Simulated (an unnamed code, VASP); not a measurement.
**Ga: VASP beside the unnamed code**

```
Ga
1.0
     2.27446   -3.83368    0.00784
     2.23624    3.81112   -0.03039
    -0.02258   -0.02258    4.51670
Ga
4
Cartesian
  2.2403 2.6435 0.3300
  2.2517 -1.1866 1.8983
  2.2478 -2.6887 4.1641
  2.2365 1.1415 2.5958
```

Change from the starting cell: equal xy, yz and zx shear strains of -1 %, PAW files.

Alike in both runs: task electric field gradients; functional PBE; k mesh 9 × 9 × 8; occupations fermi-dirac, width 0.05 eV; no spin polarisation.

|  | VASP | unnamed code |
| --- | --- | --- |
| version | VASP 6.6.1 | unnamed code |
| potentials or method | VASP PAW PBE potentials, release 64 (Ga_d) | PAW with the unnamed code's default frozen-core files, scalar-relativistic |
| plane-wave cutoff (eV) | 400 | 420 |
| valence electrons in the cell | 52 | 52 |

The unnamed code gave:

| Property | Result |
| --- | --- |
| rms of the force components (eV/Å) | 0.252 |
| size of Vzz on the site where it differs most (V/Å²) | 52.0 |

Task: Estimate VASP's values.

Result: rms of the force components (eV/Å): 0.251; size of Vzz on the site where it differs most (V/Å²): 49.5.

Atom by atom the forces differ by 0.002 eV/Å (rms over components).

How long it took:

- unnamed code: 47 s of wall time on 1 thread of an Arm Neoverse V1, started by `dft run input.yaml --threads 1 --pin off --max-ram 6144MiB --backend cpu --events-out ev --progress --plain --runs-dir out`.

Each time is that of a single run on a host shared with other jobs, which can slow it. A run may also have computed things that aren't shown. The unnamed code was a development build.
